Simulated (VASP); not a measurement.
# MnO (Fm-3m) in VASP: single point with PBE+U

Aim: the single point of MnO with PBE+U.

Program: VASP 6.6.1. These are calculated values, not measurements. Logs are shortened: lines on timing, memory, paths and dates and some standing lists are left out, and cuts for length are marked.

## 1. The cell of the first run

Symmetry: Fm-3m, No. 225, cubic system. The conventional cell has a = 4.480 Å, b = 4.480 Å, c = 4.480 Å, α = 90.00°, β = 90.00°, γ = 90.00°. Within 3.0 Å of Mn (site symmetry m-3m) lie 6 O at 2.24 Å. Within 3.0 Å of O (site symmetry m-3m) lie 6 Mn at 2.24 Å.

## 2. Single point, PBE+U, collinear spin, ferromagnetic start

Input file INCAR:

```
PREC = Accurate ; ENCUT = 1340
EDIFF = 1E-6 ; ISMEAR = -1
SIGMA = 0.02 ; LREAL = False
LASPH = True ; NELM = 200
ALGO = Normal ; ISIF = 2
LWAVE = False ; LCHARG = True
ISPIN = 2 ; MAGMOM = 0.45 0
LORBIT = 11 ; LMAXMIX = 4
LDAU = True ; LDAUTYPE = 2
LDAUL = 2 -1 ; LDAUU = 2.8 0
LDAUJ = 0 0 ; LDAUPRINT = 1
GGA = PE ; LELF = True
LVHAR = True ; NBANDS = 22
GGA_COMPAT = False
```

Input file KPOINTS:

```
regular mesh
0
Gamma
  9 9 9
```

Input file POSCAR:

```
MnO
1.0
    0.0000000000      2.2400000000      2.2400000000
    2.2400000000      0.0000000000      2.2400000000
    2.2400000000      2.2400000000      0.0000000000
Mn O
1 1
Direct
    0.0000000000      0.0000000000      0.0000000000
    0.5000000000      0.5000000000      0.5000000000
```

Potentials or basis: VASP PAW PBE potentials, release 64 (Mn_sv, O_h).

Launch:

```bash
$ cat potpaw_PBE.64/Mn_sv/POTCAR potpaw_PBE.64/O_h/POTCAR > POTCAR
$ mpirun -np 1 vasp_std > vasp.out
```

OUTCAR:

```text
PREC = Accurate
   ENCUT = 1340
   EDIFF = 1E-6
   ISMEAR = -1
   LREAL = False
   LASPH = True
   NELM = 200
   ISIF = 2
   ISPIN = 2
   LORBIT = 11
   GGA = PE

 ion  position               nearest neighbor table
   1  0.000  0.000  0.000-
   2  0.500  0.500  0.500-

  LATTYP: Found a face centered cubic cell.
 ALAT       =     4.4800000000

  Lattice vectors:

 A1 = (   0.0000000000,   2.2400000000,   2.2400000000)
 A2 = (   2.2400000000,   0.0000000000,   2.2400000000)
 A3 = (   2.2400000000,   2.2400000000,   0.0000000000)

Analysis of symmetry for initial positions (statically):
=====================================================================
 Subroutine PRICEL returns:
 Original cell was already a primitive cell.

 Routine SETGRP: Setting up the symmetry group for a
 face centered cubic supercell.

 Subroutine GETGRP returns: Found 48 space group operations
 (whereof 48 operations were pure point group operations)
 out of a pool of 48 trial point group operations.

The static configuration has the point symmetry O_h .

Analysis of symmetry for dynamics (positions and initial velocities):
=====================================================================
 Subroutine PRICEL returns:
 Original cell was already a primitive cell.

 Routine SETGRP: Setting up the symmetry group for a
 face centered cubic supercell.

 Subroutine GETGRP returns: Found 48 space group operations
 (whereof 48 operations were pure point group operations)
 out of a pool of 48 trial point group operations.

The dynamic configuration has the point symmetry O_h .

Analysis of structural, dynamic, and magnetic symmetry:
=====================================================================
 Subroutine PRICEL returns:
 Original cell was already a primitive cell.

 Routine SETGRP: Setting up the symmetry group for a
 face centered cubic supercell.

 Subroutine GETGRP returns: Found 48 space group operations
 (whereof 48 operations were pure point group operations)
 out of a pool of 48 trial point group operations.

The overall configuration has the point symmetry O_h .

 Subroutine INISYM returns: Found 48 space group operations
 (whereof 48 operations are pure point group operations),
 and found     1 'primitive' translations

----------------------------------------------------------------------------------------

                                     Primitive cell

  volume of cell :      22.4788

  direct lattice vectors                    reciprocal lattice vectors
     0.000000000  2.240000000  2.240000000    -0.223214286  0.223214286  0.223214286
     2.240000000  0.000000000  2.240000000     0.223214286 -0.223214286  0.223214286
     2.240000000  2.240000000  0.000000000     0.223214286  0.223214286 -0.223214286

  length of vectors
     3.167838380  3.167838380  3.167838380     0.386618484  0.386618484  0.386618484

  position of ions in fractional coordinates (direct lattice)
     0.000000000  0.000000000  0.000000000
     0.500000000  0.500000000  0.500000000

  ion indices of the primitive-cell ions
   primitive index   ion index
                 1           1
                 2           2

----------------------------------------------------------------------------------------

 KPOINTS: regular mesh

Automatic generation of k-mesh.
 Grid dimensions read from file:
 generate k-points for:    9    9    9

 Generating k-lattice:

  Cartesian coordinates                     Fractional coordinates (reciprocal lattice)
    -0.024801587  0.024801587  0.024801587     0.111111111  0.000000000  0.000000000
     0.024801587 -0.024801587  0.024801587     0.000000000  0.111111111  0.000000000
     0.024801587  0.024801587 -0.024801587     0.000000000  0.000000000  0.111111111

  Length of vectors
     0.042957609  0.042957609  0.042957609

  Shift w.r.t. Gamma in fractional coordinates (k-lattice)
     0.000000000  0.000000000  0.000000000

 Subroutine IBZKPT returns following result:
 ===========================================

 Found     35 irreducible k-points:

 Following reciprocal coordinates:
            Coordinates               Weight
  0.000000  0.000000  0.000000      1.000000
  0.111111  0.000000  0.000000      8.000000
  0.222222  0.000000  0.000000      8.000000
  0.333333  0.000000  0.000000      8.000000
  0.444444  0.000000  0.000000      8.000000
  0.111111  0.111111  0.000000      6.000000
[... 16 lines left out ...]
 -0.333333  0.333333  0.000000     12.000000
  0.444444  0.444444  0.000000      6.000000
 [... further k-points ...]
   k-points           NKPTS =     35   k-points in BZ     NKDIM =     35   number of bands    NBANDS=     22
   number of dos      NEDOS =    301   number of ions     NIONS =      2
   total plane-waves  NPLWV =  64000
   dimension x,y,z NGX =    40 NGY =   40 NGZ =   40
   dimension x,y,z NGXF=    80 NGYF=   80 NGZF=   80
   ions per type =               1   1
   NGX,Y,Z   is equivalent  to a cutoff of  20.99, 20.99, 20.99 a.u.
   NGXF,Y,Z  is equivalent  to a cutoff of  41.98, 41.98, 41.98 a.u.
 SYSTEM =  unknown system
   PREC   = accura    normal or accurate (medium, high low for compatibility)
   ISTART =      0    job   : 0-new  1-cont  2-samecut
   ICHARG =      2    charge: 1-file 2-atom 10-const
   ISPIN  =      2    spin polarized calculation?
   LNONCOLLINEAR =      F non collinear calculations
   LSORBIT =      F    spin-orbit coupling
   LASPH  =      T    aspherical Exc in radial PAW
   ENCUT  = 1340.0 eV  98.49 Ry    9.92 a.u.   9.46  9.46  9.46*2*pi/ulx,y,z
   NELM   =    200;   NELMIN=  2; NELMDL= -5     # of ELM steps
   EDIFF  = 0.1E-05   stopping-criterion for ELM
   LREAL  =      F    real-space projection
   EDIFFG = 0.1E-04   stopping-criterion for IOM
   NSW    =      0    number of steps for IOM
   IBRION =     -1    ionic relax: 0-MD 1-quasi-New 2-CG
   NFREE  =      0    steps in history (QN), initial steepest desc. (CG)
   ISIF   =      2    stress and relaxation
   ISYM   =      2    0-nonsym 1-usesym 2-fastsym
   POTIM  = 0.5000    time-step for ionic-motion
   TEBEG  =    0.0;   TEEND  =   0.0 temperature during run
   PSTRESS=    0.0 pullay stress
   NELECT =      21.0000    total number of electrons
   NUPDOWN=      -1.0000    fix difference up-down
   EMIN   =  10.00;   EMAX   =-10.00  energy-range for DOS
   EFERMI =   0.00;   METHOD = LEGACY
   ISMEAR =    -1;   SIGMA  =   0.02  broadening in eV -4-tet -1-fermi 0-gaus
   EFERMI_NEDOS =   21; number of points for ismear=-14 and -15
   IALGO  =     38    algorithm
   IMIX   =      4    mixing-type and parameters
     AMIX     =   0.40;   BMIX     =  1.00
     AMIX_MAG =   1.60;   BMIX_MAG =  1.00
  volume/ion in A,a.u.               =      11.24        75.85
  Fermi-wavevector in a.u.,A,eV,Ry     =   1.600380  3.024281 34.847482  2.561218
  Thomas-Fermi vector in A             =   2.697525
   LORBIT       =     11    0 simple, 1 ext, 2 COOP (PROOUT), +10 PAW based schemes
 LDA+U is selected, type is set to LDAUTYPE =  2
   angular momentum for each species LDAUL =     2   -1
   U (eV)           for each species LDAUU =   2.8  0.0
   J (eV)           for each species LDAUJ =   0.0  0.0
   GGA     = PE    functional components
   LHFCALC =     F    Hartree Fock is set to
   AEXX    =    0.0000 exact exchange contribution
   IVDW    =     0    specifies the selected vdW correction
   LEPSILON=     F    determine dielectric tensor
   LRPA    =     F    only Hartree local field effects (RPA)
 spin polarized calculation
  energy-cutoff  :     1340.00
  volume of cell :       22.48
 maximum number of plane-waves:      2541
 NGX is ok and might be reduce to    40

atom =   1  type =  1  l = 2

 onsite density matrix

spin component  1

  0.9042  0.0000  0.0000 -0.0000  0.0000
  0.0000  0.9042  0.0000  0.0000 -0.0000
  0.0000  0.0000  0.9363  0.0000 -0.0000
 -0.0000  0.0000  0.0000  0.9042 -0.0000
  0.0000 -0.0000 -0.0000 -0.0000  0.9363

spin component  2

  0.0151 -0.0000  0.0000 -0.0000  0.0000
 -0.0000  0.0151  0.0000  0.0000 -0.0000
  0.0000  0.0000  0.0566 -0.0000  0.0000
 -0.0000  0.0000 -0.0000  0.0151  0.0000
  0.0000 -0.0000  0.0000  0.0000  0.0566

 occupancies and eigenvectors

  o =  0.0151  v =  0.0000  0.0000  0.0000  0.0000  0.0000  0.0007 -0.0076  0.0000  1.0000 -0.0000      0.0000  0.0000  0.0000  0.0000  0.0000  0.0000  0.0000  0.0000  0.0000  0.0000
  o =  0.0151  v =  0.0000  0.0000  0.0000  0.0000  0.0000 -0.0016 -1.0000  0.0000 -0.0076 -0.0000      0.0000  0.0000  0.0000  0.0000  0.0000  0.0000  0.0000  0.0000  0.0000  0.0000
  o =  0.0151  v =  0.0000  0.0000  0.0000  0.0000  0.0000  1.0000 -0.0016 -0.0000 -0.0007 -0.0000      0.0000  0.0000  0.0000  0.0000  0.0000  0.0000  0.0000  0.0000  0.0000  0.0000
  o =  0.0566  v =  0.0000  0.0000  0.0000  0.0000  0.0000 -0.0000  0.0000  0.0018 -0.0000 -1.0000      0.0000  0.0000  0.0000  0.0000  0.0000  0.0000  0.0000  0.0000  0.0000  0.0000
  o =  0.0566  v =  0.0000  0.0000  0.0000  0.0000  0.0000  0.0000  0.0000  1.0000 -0.0000  0.0018      0.0000  0.0000  0.0000  0.0000  0.0000  0.0000  0.0000  0.0000  0.0000  0.0000
  o =  0.9042  v =  0.0000 -0.9968  0.0000 -0.0794 -0.0000  0.0000  0.0000  0.0000  0.0000  0.0000      0.0000  0.0000  0.0000  0.0000  0.0000  0.0000  0.0000  0.0000  0.0000  0.0000
  o =  0.9042  v =  0.0000 -0.0794  0.0000  0.9968  0.0000  0.0000  0.0000  0.0000  0.0000  0.0000      0.0000  0.0000  0.0000  0.0000  0.0000  0.0000  0.0000  0.0000  0.0000  0.0000
  o =  0.9042  v =  1.0000  0.0000  0.0000  0.0000  0.0000  0.0000  0.0000  0.0000  0.0000  0.0000      0.0000  0.0000  0.0000  0.0000  0.0000  0.0000  0.0000  0.0000  0.0000  0.0000
  o =  0.9363  v =  0.0000  0.0000  1.0000 -0.0000  0.0067  0.0000  0.0000  0.0000  0.0000  0.0000      0.0000  0.0000  0.0000  0.0000  0.0000  0.0000  0.0000  0.0000  0.0000  0.0000
  o =  0.9363  v =  0.0000  0.0000  0.0067  0.0000 -1.0000  0.0000  0.0000  0.0000  0.0000  0.0000      0.0000  0.0000  0.0000  0.0000  0.0000  0.0000  0.0000  0.0000  0.0000  0.0000

 number of electron      21.0000002 magnetization       4.9994902

 Free energy of the ion-electron system (eV)
  ---------------------------------------------------
  ext. energy  EPLUGINS =         0.00000000
  ---------------------------------------------------
  free energy    TOTEN  =       -15.62092654 eV

  energy without entropy =      -15.62079343  energy(sigma->0) =      -15.62085998

 E-fermi :   8.8754     XC(G=0): -11.7344

 val. band max:        8.8118642597   @ k =   0.4444   0.0000   0.0000
 cond. band min:       9.6026824866   @ k =   0.1111   0.0000   0.0000
 fundamental gap:      0.7908182269
 Fermi energy:         8.8753847444

 spin component 1

 k-point     1 :       0.0000    0.0000    0.0000
  band No.  band energies     occupation
      1     -72.3349      1.00000
      2     -41.0801      1.00000
      3     -41.0801      1.00000
      4     -41.0801      1.00000
      5     -10.5843      1.00000
      6       5.1094      1.00000
[... 14 lines left out ...]
     21      28.5073      0.00000
     22      31.2268      0.00000
[... 552 lines left out ...]
  band No.  band energies     occupation
      1     -72.3275      1.00000
      2     -41.1305      1.00000
      3     -41.1007      1.00000
      4     -41.1007      1.00000
      5      -9.7090      1.00000
      6       2.5326      1.00000
[... 14 lines left out ...]
     21      36.9916      0.00000
     22      36.9916      0.00000

 [... further k-points ...]

 spin component 2

 k-point     1 :       0.0000    0.0000    0.0000
  band No.  band energies     occupation
      1     -67.3131      1.00000
      2     -36.1408      1.00000
      3     -36.1408      1.00000
      4     -36.1408      1.00000
      5     -10.1766      1.00000
      6       6.2091      1.00000
[... 14 lines left out ...]
     21      30.9921      0.00000
     22      33.5750      0.00000
[... 552 lines left out ...]
  band No.  band energies     occupation
      1     -67.3041      1.00000
      2     -36.2050      1.00000
      3     -36.1668      1.00000
      4     -36.1668      1.00000
      5      -9.2807      1.00000
      6       3.1541      1.00000
[... 14 lines left out ...]
     21      37.4480      0.00000
     22      37.4480      0.00000

 [... further k-points ...]

------------------------ aborting loop because EDIFF is reached ----------------------------------------

  FORCE on cell =-STRESS in cart. coord.  units (eV):
  Direction    XX          YY          ZZ          XY          YZ          ZX
  --------------------------------------------------------------------------------------
  -------------------------------------------------------------------------------------
  Total        0.3078842      0.3078842      0.3078842     -0.0000000      0.0000000      0.0000000
  in kB       21.9444079     21.9444079     21.9444079     -0.0000000      0.0000000      0.0000000
  external PRESSURE =      21.9444079 kB  Pullay stress =       0.0000000 kB

 VOLUME and BASIS-vectors are now :
 -----------------------------------------------------------------------------
  energy-cutoff  :     1340.00
  volume of cell :       22.48
      direct lattice vectors                 reciprocal lattice vectors
     0.000000000  2.240000000  2.240000000    -0.223214286  0.223214286  0.223214286
     2.240000000  0.000000000  2.240000000     0.223214286 -0.223214286  0.223214286
     2.240000000  2.240000000  0.000000000     0.223214286  0.223214286 -0.223214286

 POSITION                                       TOTAL-FORCE (eV/Angst)
 -----------------------------------------------------------------------------------
      0.00000      0.00000      0.00000         0.000000      0.000000     -0.000000
      2.24000      2.24000      2.24000        -0.000000      0.000000      0.000000
 -----------------------------------------------------------------------------------
    total drift:                                0.000000     -0.000000     -0.000000

  FREE ENERGIE OF THE ION-ELECTRON SYSTEM (eV)
  ---------------------------------------------------
  free  energy   TOTEN  =       -15.6209265395 eV

  energy  without entropy=      -15.6207934288  energy(sigma->0) =      -15.62085998

 total charge

# of ion       s       p       d       tot
------------------------------------------
    1        2.114   6.013   4.722  12.848
    2        1.039   2.305   0.000   3.344
--------------------------------------------------
tot          3.154   8.318   4.722  16.193

 magnetization (x)

# of ion       s       p       d       tot
------------------------------------------
    1        0.024   0.015   4.410   4.449
    2        0.025   0.122   0.000   0.147
--------------------------------------------------
tot          0.048   0.137   4.410   4.596
```

It took 1.9 min on 1 thread of Intel Xeon 6975P-C (Granite Rapids), shared host; peak memory 0.34 GiB.

What came out:

| Property | Result |
| --- | --- |
| Free energy | -15.6209 eV |
| Pressure | 2.2 GPa |
| Band gap on the k mesh | zero (filled and empty bands overlap) |
| Net moment | 5.00 μB per cell |
| Site moments | Mn +4.45; O +0.15 μB |
| Valence electrons inside the program's atomic spheres | Mn 12.85; O 3.34 |

Levels at points of the mesh, in eV from the Fermi level:
Spin up:
```csv
k point,band 9,band 10,band 11,band 12,band 13,band 14,band 15,band 16,band 17,band 18
"(0.00, 0.00, 0.00)",-3.38,-3.38,-3.01,-3.01,-3.01,-0.13,14.32,16.16,16.16,16.16
```
Spin down:
```
           k point  band 5  band 6  band 7  band 8  band 9  band 10  band 11  band 12
(0.00, 0.00, 0.00)  -19.05   -2.67   -2.67   -2.67    1.23     2.47     2.47     2.47
```

Eigenvalues of the final occupation matrices:
```tsv
site	spin	trace	eigenvalues
site 1 d	1	4.59	0.90 0.90 0.90 0.94 0.94
site 1 d	2	0.16	0.02 0.02 0.02 0.06 0.06
```

Caveat: a cell with one magnetic atom can't hold antiferromagnetic order, which such compounds often take.

The gap in the log of VASP goes by the Fermi energy; the results here count the filled bands.